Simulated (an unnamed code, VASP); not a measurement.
**LiNbO3: VASP beside the unnamed code**

```
CELL_PARAMETERS angstrom
2.64924 1.52954 4.76954
-2.64924 1.52954 4.76954
0.00000 -3.05907 4.76954
ATOMIC_POSITIONS crystal
Li 0.28159 0.28159 0.28159
Li 0.78159 0.78159 0.78159
Nb 0.00049 0.00049 0.00049
Nb 0.50049 0.50049 0.50049
O 0.11046 0.35803 0.72110
O 0.72110 0.11046 0.35803
O 0.35803 0.72110 0.11046
O 0.22110 0.85803 0.61046
O 0.85803 0.61046 0.22110
O 0.61046 0.22110 0.85803
```

Alike in both runs: task single point; functional PBE; k mesh 6 × 6 × 6; occupations gaussian, width 0.05 eV; no spin polarisation.

|  | VASP | unnamed code |
| --- | --- | --- |
| version | VASP 6.6.1 | unnamed code |
| potentials or method | VASP PAW PBE potentials, release 64 (Li_sv, Nb_sv, O) | scalar-relativistic, plane waves, PAW |
| plane-wave cutoff (eV) | 520 | 520 |
| valence electrons in the cell | 68 | 68 |

The unnamed code gave:

* gap on the k mesh at the Fermi level (eV): 3.29
* least direct gap on the mesh (eV): 3.31
* rms of the force components (eV/Å): 0.373

**Question.** What did VASP give for the same quantities?

**Answer.** gap on the k mesh at the Fermi level (eV): 3.28; least direct gap on the mesh (eV): 3.30; rms of the force components (eV/Å): 0.371.

Atom by atom the forces differ by 0.008 eV/Å (rms over components).

Noted on VASP's run: the cutoff is under 1.25 times that of the potentials, so the pressure is a little rough.

Time and hardware:

- unnamed code: 5.5 s of wall time on 4 threads of an Arm Neoverse V1, started by `dft run input.yaml --threads 4 --pin off --max-ram 8192MiB --backend cpu --events-out ev --progress --plain --runs-dir out`.

Each run was timed once on a shared host, so it is rough. A run may also have computed things that aren't shown. The unnamed code was a development build.
